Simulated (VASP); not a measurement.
Input of a VASP 6.6.1 run:

File POSCAR:

```
LuSb
1.0
    4.9506979897      0.0000000000      0.0000000000
   -2.4753489948      4.2874302255      0.0000000000
    0.0000000000      0.0000000000     24.6000000000
Lu Sb
1 1
Direct
    0.3333333333      0.6666666667      0.3333333333
    0.6666666667      0.3333333333      0.3333333333
```

The input INCAR.step1:

```
  ALGO = Normal
  DIPOL = 0.5 0.5 0.333
  EDIFF = 1E-5
  ENCUT = 580
  GGA = PE
  GGA_COMPAT = False
  IDIPOL = 3
  ISIF = 2
  ISMEAR = 0
  KPAR = 4
  LASPH = True
  LCHARG = False
  LDIPOL = True
  LREAL = False
  LWAVE = True
  NBANDS = 22
  NELM = 120
  NELMDL = -8
  PREC = Accurate
  SIGMA = 0.01
```

INCAR.step2

```
  AEXX = 0.1
  ALGO = Normal
  DIPOL = 0.5 0.5 0.333
  EDIFF = 1E-6
  ENCUT = 580
  GGA_COMPAT = False
  IDIPOL = 3
  ISIF = 2
  ISMEAR = 0
  ISTART = 1
  KPAR = 4
  LASPH = True
  LCHARG = False
  LDIPOL = True
  LHFCALC = True
  LMIXTAU = True
  LREAL = False
  LWAVE = False
  METAGGA = R2SCAN
  NBANDS = 22
  NELM = 120
  PREC = Accurate
  PRECFOCK = Normal
  SIGMA = 0.01
```

The input KPOINTS:

```
k-points
0
Gamma
  6 6 1
```

Potentials or basis: VASP PAW PBE potentials, release 64 (Lu, Sb).

Launch:

```sh
$ cat potpaw_PBE.64/Lu/POTCAR potpaw_PBE.64/Sb/POTCAR > POTCAR
$ cp INCAR.step1 INCAR
$ mpirun -np 4 vasp_std > vasp.out
$ cp INCAR.step2 INCAR
$ mpirun -np 4 vasp_std > vasp.out
```

**Question.** Estimate the band gap on the k mesh.

**Answer.** 2.66 eV (least direct gap 2.79 eV).

Caveat: spin-orbit coupling is left out, which moves the levels of the heavy elements.

Run time: the r2SCANh single point behind this (2 atoms in its input) took 27 min (wall time) on 4 MPI ranks of Intel Xeon Platinum 8488C (Sapphire Rapids). The host was shared, so the time is rough.
